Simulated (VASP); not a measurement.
Input of a VASP 6.6.1 run:

Contents of INCAR:

```
PREC     = Accurate       # precision mode
ENCUT    = 600            # plane-wave cutoff, eV
EDIFF    = 1E-6           # SCF threshold, eV
ISMEAR   = 0              # smearing method
SIGMA    = 0.15           # smearing width, eV
LREAL    = F              # projectors in reciprocal space
LASPH    = T              # aspherical terms in the spheres
NELM     = 120            # most SCF steps
ALGO     = Normal         # electronic algorithm
ISIF     = 2              # what is computed and relaxed
LWAVE    = F              # write WAVECAR
LCHARG   = T              # write CHGCAR
GGA      = PE             # functional
LELF     = T              # ELF
LVHAR    = T            
NBANDS   = 26             # bands
GGA_COMPAT= F
```

File KPOINTS:

```
regular mesh
0
Gamma
  5 5 2
```

Contents of POSCAR:

```
Nb2SiO
1.0
    2.9197917980      0.0000000000      0.0000000000
   -1.4598958990      2.5286138708      0.0000000000
    0.0000000000      0.0000000000      9.2120831497
Nb Si O
2 1 1
Direct
    0.0000000000      0.0000000000      0.7939207985
    0.0000000000      0.0000000000      0.2060792015
    0.0000000000      0.0000000000      0.5000000000
    0.0000000000      0.0000000000      0.0000000000
```

Potentials or basis: VASP PAW PBE potentials, release 64 (Nb_sv, Si, O).

Launch:

```bash
$ cat potpaw_PBE.64/Nb_sv/POTCAR potpaw_PBE.64/Si/POTCAR potpaw_PBE.64/O/POTCAR > POTCAR
$ mpirun -np 1 vasp_std > vasp.out
```

Task: Predict the pressure.

Result: -0.5 GPa.

Task: Predict the largest force.

Result: 0.005 eV/Å.

Task: What does it give for the band gap on the k mesh?

Result: Zero (bands 18 and 19 overlap by 1.07 eV).

Forces on the atoms (eV/Å):
```
Nb   0.000  0.000  0.005
Nb   0.000  0.000 -0.005
Si   0.000  0.000  0.000
O    0.000  0.000  0.000
```

Caveat: the k points lie up to 0.50 Å⁻¹ apart, too coarse for converged energies and pressures of a metal.

Cost: the PBE single point behind this (4 atoms in its input) took 35 s (wall time) on one MPI rank of Intel Xeon 8481C. The host was shared, so the time is rough.
